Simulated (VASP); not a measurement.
# Si15GeC15 (a cell with a defect) in VASP: further runs

Si15GeC15 (a cell with a defect) is run at these levels: PBE, LDA; tasks: single point.

Program: VASP 6.6.1. These are calculated values, not measurements. Logs are shortened: lines on timing, memory, paths and dates and some standing lists are left out, and cuts for length are marked.

## (1) The cell of the first run

The cell holds a defect, 31 atoms: a = 7.586 Å, b = 7.586 Å, c = 7.586 Å, α = 109.47°, β = 109.47°, γ = 109.47°.

## (2) Single point, PBE

The input, INCAR:

```
PREC = Accurate
ENCUT = 520
EDIFF = 1E-6
ISMEAR = -1
SIGMA = 0.01
LREAL = Auto
LASPH = True
NELM = 120
ALGO = Normal
ISIF = 2
LWAVE = False
LCHARG = False
GGA = PE
NBANDS = 88
GGA_COMPAT = False
```

The input, KPOINTS:

```
Automatic mesh
0
Gamma
  1 1 1
  0.25 0.25 0.25
```

The input, POSCAR:

```
Si15GeC15
1.0
   -4.3797050000      4.3797050000     -4.3797050000
    4.3797050000      4.3797050000      4.3797050000
    4.3797050000     -4.3797050000     -4.3797050000
Si Ge C
15 1 15
Direct
    0.0009323826     -0.0022532394      0.7451140875
   -0.0075002855      0.2493855703      0.4743506194
    0.0023254341      0.5123370906      0.2520039125
    0.0026951459      0.7534034813      0.0020618658
    0.2798235314      0.0263071410      0.5306347452
    0.2526391534      0.5010484034     -0.0032224942
    0.2486059135      0.7442699655      0.7486629862
    0.4973236939     -0.0014725845      0.2514936603
    0.4988392552      0.2493962592      0.0083222203
    0.5029620194      0.4724880847      0.7537553903
    0.4986783479      0.7453386959      0.4980483186
    0.7393590723     -0.0135281511     -0.0109319091
    0.7584597214      0.2494172694      0.7480188890
    0.7481955497      0.5002880657      0.5024033987
    0.7537525243      0.7545466921      0.2537919894
    0.2203823799      0.2493927553      0.2565840524
    0.0113039255      0.2494208856      0.7388480457
   -0.0040365149      0.5045606896      0.4967747153
    0.0116961200      0.7733044408      0.2619567918
    0.2536816263     -0.0029034651      0.7585896770
   -0.0165761011     -0.0138092428     -0.0188937075
    0.2466305426      0.5125638171      0.2442882543
    0.2503328240      0.7500741053     -0.0004549336
    0.5091470063     -0.0012226056      0.5041337529
    0.4977125918      0.2494012367      0.2605667638
    0.5060111760      0.5017014830      0.0109047082
    0.4877673425      0.7254589269      0.7380522107
    0.7407926330     -0.0057706602      0.2416104461
    0.7509100497      0.2494059080     -0.0003153117
    0.7597813773      0.5000263274      0.7547643444
    0.7496319851      0.7486950526      0.4988528778
```

Potentials or basis: VASP PAW PBE potentials, release 64 (Si, Ge_d, C).

Started as:

```bash
$ cat potpaw_PBE.64/Si/POTCAR potpaw_PBE.64/Ge_d/POTCAR potpaw_PBE.64/C/POTCAR > POTCAR
$ mpirun -np 1 vasp_std > vasp.out
```

OUTCAR:

```text
PREC = Accurate
   ENCUT = 520
   EDIFF = 1E-6
   ISMEAR = -1
   LREAL = Auto
   LASPH = True
   NELM = 120
   ISIF = 2
   GGA = PE

 ion  position               nearest neighbor table
   1  0.001  0.998  0.745-  21 1.87  20 1.89  31 1.89  17 1.90  15 3.04  13 3.06   5 3.06  14 3.08
                             9 3.09   7 3.10   4 3.11  11 3.11   6 3.12  12 3.13
   2  0.992  0.249  0.474-  28 1.88  18 1.88  17 1.96  16 2.76  12 3.01   3 3.01  15 3.07   7 3.07
                             8 3.07  14 3.07
   3  0.002  0.512  0.252-  22 1.87  18 1.89  19 1.93  29 1.94  16 2.99   2 3.01  15 3.04   4 3.04
                            11 3.08   7 3.08   9 3.12  13 3.12  14 3.13   6 3.13
   4  0.003  0.753  0.002-  21 1.87  30 1.88  23 1.89  19 1.90   3 3.04   8 3.06  12 3.08   7 3.09
                            14 3.10  15 3.10  10 3.10   1 3.11   6 3.11  13 3.12
   5  0.280  0.026  0.531-  20 1.88  24 1.89  19 2.00  10 2.76   9 2.96  13 2.97   1 3.06   8 3.08
                            11 3.11   7 3.11
   6  0.253  0.501  0.997-  22 1.87  26 1.89  23 1.89  17 1.90   7 3.04  13 3.06  10 3.06   8 3.08
                             9 3.09  15 3.10  11 3.11   4 3.11   1 3.12   3 3.13
   7  0.249  0.744  0.749-  20 1.88  18 1.88  23 1.88  27 1.89  12 3.04   6 3.04   2 3.07   3 3.08
                             4 3.09  14 3.10  11 3.10   1 3.10   5 3.11   8 3.11   9 3.13
   8  0.497  0.999  0.251-  25 1.88  28 1.88  24 1.89  23 1.89   9 3.06   4 3.06   2 3.07  13 3.08
                             6 3.08   5 3.08  11 3.10  15 3.10  14 3.11   7 3.11  12 3.13
   9  0.499  0.249  0.008-  26 1.89  20 1.89  25 1.92  29 1.93  10 2.96   5 2.96   8 3.06  14 3.06
                             6 3.09   1 3.09  12 3.12   3 3.12   7 3.13  15 3.13
  10  0.503  0.472  0.754-  26 1.88  30 1.89  27 2.00   5 2.76   9 2.96  13 2.97   6 3.06  14 3.08
                             4 3.10  15 3.11
  11  0.499  0.745  0.498-  22 1.87  24 1.88  31 1.89  27 1.90  12 3.04  14 3.06   3 3.08  15 3.09
                             8 3.10   7 3.10   5 3.11   6 3.11   1 3.11  13 3.12
  12  0.739  0.986  0.989-  21 1.87  28 1.89  27 1.93  29 1.94  16 2.99   2 3.01   7 3.04  11 3.04
                             4 3.08  15 3.08   9 3.12  13 3.12   8 3.13   1 3.13
  13  0.758  0.249  0.748-  30 1.88  24 1.88  29 1.93  17 1.94  10 2.97   5 2.97   1 3.06   6 3.06
                            14 3.08   8 3.08   4 3.12  11 3.12   3 3.12  12 3.12
  14  0.748  0.500  0.502-  25 1.88  18 1.88  30 1.89  31 1.89   9 3.06  11 3.06   2 3.07  13 3.08
                             1 3.08  10 3.08   4 3.10   7 3.10   8 3.11  15 3.11   3 3.13
  15  0.754  0.755  0.254-  26 1.88  28 1.88  31 1.88  19 1.89   3 3.04   1 3.04   2 3.07  12 3.08
                            11 3.09   8 3.10   4 3.10   6 3.10  10 3.11  14 3.11   9 3.13
  16  0.220  0.249  0.257-  22 1.98  21 1.98  25 2.09   2 2.76   3 2.99  12 2.99
  17  0.011  0.249  0.739-   6 1.90   1 1.90  13 1.94   2 1.96
  18  0.996  0.505  0.497-   2 1.88  14 1.88   7 1.88   3 1.89
  19  0.012  0.773  0.262-  15 1.89   4 1.90   3 1.93   5 2.00
  20  0.254  0.997  0.759-   5 1.88   7 1.88   1 1.89   9 1.89
  21  0.983  0.986  0.981-   1 1.87  12 1.87   4 1.87  16 1.98
  22  0.247  0.513  0.244-   6 1.87   3 1.87  11 1.87  16 1.98
  23  0.250  0.750  1.000-   7 1.88   6 1.89   8 1.89   4 1.89
  24  0.509  0.999  0.504-  13 1.88  11 1.88   5 1.89   8 1.89
  25  0.498  0.249  0.261-   8 1.88  14 1.88   9 1.92  16 2.09
  26  0.506  0.502  0.011-  10 1.88  15 1.88   6 1.89   9 1.89
  27  0.488  0.725  0.738-   7 1.89  11 1.90  12 1.93  10 2.00
  28  0.741  0.994  0.242-   2 1.88   8 1.88  15 1.88  12 1.89
  29  0.751  0.249  1.000-  13 1.93   9 1.93  12 1.94   3 1.94
  30  0.760  0.500  0.755-  13 1.88   4 1.88  10 1.89  14 1.89
  31  0.750  0.749  0.499-  15 1.88   1 1.89  14 1.89  11 1.89

  LATTYP: Found a body centered cubic cell.
 ALAT       =     8.7594100000

  Lattice vectors:

 A1 = (  -4.3797050000,   4.3797050000,  -4.3797050000)
 A2 = (   4.3797050000,   4.3797050000,   4.3797050000)
 A3 = (   4.3797050000,  -4.3797050000,  -4.3797050000)

Analysis of symmetry for initial positions (statically):
=====================================================================
 Subroutine PRICEL returns:
 Original cell was already a primitive cell.

 Routine SETGRP: Setting up the symmetry group for a
 body centered cubic supercell.

 Subroutine GETGRP returns: Found  1 space group operations
 (whereof  1 operations were pure point group operations)
 out of a pool of 48 trial point group operations.

The static configuration has the point symmetry C_1 .

Analysis of symmetry for dynamics (positions and initial velocities):
=====================================================================
 Subroutine PRICEL returns:
 Original cell was already a primitive cell.

 Routine SETGRP: Setting up the symmetry group for a
 body centered cubic supercell.

[... 93 lines left out ...]
 KPOINTS: Automatic mesh

Automatic generation of k-mesh.
 Grid dimensions read from file:
 generate k-points for:    1    1    1

 Generating k-lattice:

  Cartesian coordinates                     Fractional coordinates (reciprocal lattice)
     0.000000000  0.114162940 -0.114162940     1.000000000  0.000000000  0.000000000
     0.114162940  0.114162940  0.000000000     0.000000000  1.000000000  0.000000000
     0.114162940  0.000000000 -0.114162940     0.000000000  0.000000000  1.000000000

  Length of vectors
     0.161450778  0.161450778  0.161450778

  Shift w.r.t. Gamma in fractional coordinates (k-lattice)
     0.250000000  0.250000000  0.250000000

 Subroutine IBZKPT returns following result:
 ===========================================

 Found      1 irreducible k-points:

 Following reciprocal coordinates:
            Coordinates               Weight
  0.250000  0.250000  0.250000      2.000000
   k-points           NKPTS =      1   k-points in BZ     NKDIM =      1   number of bands    NBANDS=     88
   number of dos      NEDOS =    301   number of ions     NIONS =     31
   total plane-waves  NPLWV = 175616
   dimension x,y,z NGX =    56 NGY =   56 NGZ =   56
   dimension x,y,z NGXF=   112 NGYF=  112 NGZF=  112
   ions per type =              15   1  15
   NGX,Y,Z   is equivalent  to a cutoff of  12.27, 12.27, 12.27 a.u.
   NGXF,Y,Z  is equivalent  to a cutoff of  24.55, 24.55, 24.55 a.u.
 SYSTEM =  unknown system
   PREC   = accura    normal or accurate (medium, high low for compatibility)
   ISTART =      0    job   : 0-new  1-cont  2-samecut
   ICHARG =      2    charge: 1-file 2-atom 10-const
   ISPIN  =      1    spin polarized calculation?
   LNONCOLLINEAR =      F non collinear calculations
   LSORBIT =      F    spin-orbit coupling
   LASPH  =      T    aspherical Exc in radial PAW
   ENCUT  =  520.0 eV  38.22 Ry    6.18 a.u.  14.10 14.10 14.10*2*pi/ulx,y,z
   NELM   =    120;   NELMIN=  2; NELMDL= -5     # of ELM steps
   EDIFF  = 0.1E-05   stopping-criterion for ELM
   LREAL  =      T    real-space projection
   EDIFFG = 0.1E-04   stopping-criterion for IOM
   NSW    =      0    number of steps for IOM
   IBRION =     -1    ionic relax: 0-MD 1-quasi-New 2-CG
   NFREE  =      0    steps in history (QN), initial steepest desc. (CG)
   ISIF   =      2    stress and relaxation
   ISYM   =      2    0-nonsym 1-usesym 2-fastsym
   POTIM  = 0.5000    time-step for ionic-motion
   TEBEG  =    0.0;   TEEND  =   0.0 temperature during run
   PSTRESS=    0.0 pullay stress
   NELECT =     134.0000    total number of electrons
   NUPDOWN=      -1.0000    fix difference up-down
   EMIN   =  10.00;   EMAX   =-10.00  energy-range for DOS
   EFERMI =   0.00;   METHOD = LEGACY
   ISMEAR =    -1;   SIGMA  =   0.01  broadening in eV -4-tet -1-fermi 0-gaus
   EFERMI_NEDOS =   21; number of points for ismear=-14 and -15
   IALGO  =     38    algorithm
   IMIX   =      4    mixing-type and parameters
     AMIX     =   0.40;   BMIX     =  1.00
     AMIX_MAG =   1.60;   BMIX_MAG =  1.00
  volume/ion in A,a.u.               =      10.84        73.15
  Fermi-wavevector in a.u.,A,eV,Ry     =   1.204976  2.277074 19.755198  1.451966
  Thomas-Fermi vector in A             =   2.340685
   LORBIT       =      0    0 simple, 1 ext, 2 COOP (PROOUT), +10 PAW based schemes
   GGA     = PE    functional components
   LHFCALC =     F    Hartree Fock is set to
   AEXX    =    0.0000 exact exchange contribution
   IVDW    =     0    specifies the selected vdW correction
   LEPSILON=     F    determine dielectric tensor
   LRPA    =     F    only Hartree local field effects (RPA)
 non-spin polarized calculation
  energy-cutoff  :      520.00
  volume of cell :      336.04
 maximum number of plane-waves:      9024
 NGX is ok and might be reduce to    56
   NGX = 29   NGY = 29   NGZ = 29

 number of electron     133.9999996 magnetization

 Free energy of the ion-electron system (eV)
  ---------------------------------------------------
  ext. energy  EPLUGINS =         0.00000000
  ---------------------------------------------------
  free energy    TOTEN  =      -224.17297689 eV

  energy without entropy =     -224.17297689  energy(sigma->0) =     -224.17297689

 E-fermi :   9.3572     XC(G=0): -11.2576

 val. band max:        9.0139231240   @ k =   0.2500   0.2500   0.2500
 cond. band min:      10.1894182001   @ k =   0.2500   0.2500   0.2500
 fundamental gap:      1.1754950761
 Fermi energy:         9.3571874112

 k-point     1 :       0.2500    0.2500    0.2500
  band No.  band energies     occupation
      1     -15.8139      2.00000
      2     -15.7637      2.00000
      3     -15.7631      2.00000
      4     -15.7353      2.00000
      5     -15.7028      2.00000
      6      -6.3557      2.00000
[... 71 lines left out ...]
     78      11.9632      0.00000
     79      11.9954      0.00000
 [bands above 79 left out]

------------------------ aborting loop because EDIFF is reached ----------------------------------------

  FORCE on cell =-STRESS in cart. coord.  units (eV):
  Direction    XX          YY          ZZ          XY          YZ          ZX
  --------------------------------------------------------------------------------------
  -------------------------------------------------------------------------------------
  Total       -4.2363758     -4.2371745     14.1225348      0.4140247     -0.1049876      0.0977146
  in kB      -20.1980988    -20.2019068     67.3331090      1.9739776     -0.5005574      0.4658814
  external PRESSURE =       8.9777011 kB  Pullay stress =       0.0000000 kB

 VOLUME and BASIS-vectors are now :
 -----------------------------------------------------------------------------
  energy-cutoff  :      520.00
  volume of cell :      336.04
      direct lattice vectors                 reciprocal lattice vectors
    -4.379705000  4.379705000 -4.379705000     0.000000000  0.114162940 -0.114162940
     4.379705000  4.379705000  4.379705000     0.114162940  0.114162940  0.000000000
     4.379705000 -4.379705000 -4.379705000     0.114162940  0.000000000 -0.114162940

 POSITION                                       TOTAL-FORCE (eV/Angst)
 -----------------------------------------------------------------------------------
      7.62913      1.11054      1.10237        -0.002879      0.001546     -0.008666
     -1.17710      3.36158     -5.33214         0.003929      0.000367      0.007779
      3.33740      1.15037      1.13000         0.001068     -0.007071     -0.000506
      3.29691      3.30246      3.27885        -0.004874      0.002474      0.000012
      1.21370     -0.98326     -3.43435        -0.003349      0.001418     -0.009201
      5.45355     -1.06466     -3.27763         0.001313      0.003236     -0.004446
[... 23 lines left out ...]
      2.16799      2.21194     -4.44330        -0.002973      0.001518     -0.005752
      2.18072      4.37740     -2.18893        -0.012143     -0.000780      0.002292
 -----------------------------------------------------------------------------------
    total drift:                               -0.016024      0.002637     -0.025946

  FREE ENERGIE OF THE ION-ELECTRON SYSTEM (eV)
  ---------------------------------------------------
  free  energy   TOTEN  =      -224.1729768896 eV

  energy  without entropy=     -224.1729768896  energy(sigma->0) =     -224.17297689
```

It took 73 s on 1 thread of Intel Xeon (Emerald Rapids), shared host; peak memory 0.41 GiB.

What came out:

```
Free energy            : -224.1730 eV
Pressure               : 0.9 GPa
Largest force          : 0.026 eV/Å
Band gap on the k mesh : 1.18 eV
```

Forces on the atoms (eV/Å):
```
Si  -0.003  0.002 -0.009
Si   0.004  0.000  0.008
Si   0.001 -0.007 -0.001
Si  -0.005  0.002  0.000
Si  -0.003  0.001 -0.009
Si   0.001  0.003 -0.004
Si   0.000 -0.001  0.013
Si  -0.002 -0.004 -0.008
Si  -0.001  0.004  0.011
Si   0.001  0.003 -0.004
Si   0.003  0.009  0.005
Si   0.004  0.001 -0.001
Si   0.000 -0.003  0.007
Si  -0.003  0.007 -0.007
Si  -0.001 -0.006  0.011
Ge  -0.008  0.005  0.025
C   -0.002 -0.006 -0.010
C    0.007  0.005  0.009
C    0.005  0.005  0.008
C    0.009 -0.007 -0.007
C    0.011  0.003 -0.014
C    0.002 -0.004 -0.015
C   -0.002  0.005  0.003
C   -0.004  0.003 -0.007
C    0.011 -0.009 -0.003
C    0.004 -0.009 -0.007
C   -0.001  0.002  0.010
C   -0.002 -0.006  0.005
C   -0.009  0.002 -0.006
C   -0.003  0.002 -0.006
C   -0.012 -0.001  0.002
```

Caveat: the k points lie up to 1.01 Å⁻¹ apart, too coarse for converged energies, forces and pressures.

[end of part 1 of 3]
